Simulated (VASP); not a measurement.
Mn, 2 atoms in the cell. The structure is cubic, space group Fd-3m (No. 227). The conventional cell has a = 4.918 Å, b = 4.918 Å, c = 4.918 Å, α = 90.00°, β = 90.00°, γ = 90.00°. Mn (site symmetry -43m) has 4 Mn at 2.13 Å within 2.8 Å.  This cell differs from its parent crystal: volume scaled by 0.98.

* Program: VASP 6.6.1
* Task: electric field gradients
* Functional: PBE
* Potentials or basis: VASP PAW PBE potentials, release 64 (Mn_pv)
* Cutoff: 520 eV
* k mesh: 13 × 13 × 13
* Occupations: fermi-dirac, width 0.05 eV
* Spin: collinear spin, ferromagnetic start
* Starting moments: [4.0, 4.0] μB
* Dipole correction: no
* Further INCAR settings: ALGO = Normal; EDIFF = 1e-08; NBANDS = 24

Potentials or basis: VASP PAW PBE potentials, release 64 (Mn_pv).

Launch:

```console
$ cat potpaw_PBE.64/Mn_pv/POTCAR > POTCAR
$ mpirun -np 1 vasp_std > vasp.out
```

Hardware: 1 thread of Intel(R) Xeon(R) Platinum 8559C (Emerald Rapids) (shared host).

Task: Estimate the wall time of this run.

Result: Wall time 68 s on 1 thread of Intel(R) Xeon(R) Platinum 8559C (Emerald Rapids) (shared host), peak memory 0.22 GiB. Counts: scf iterations 16, k points 84.
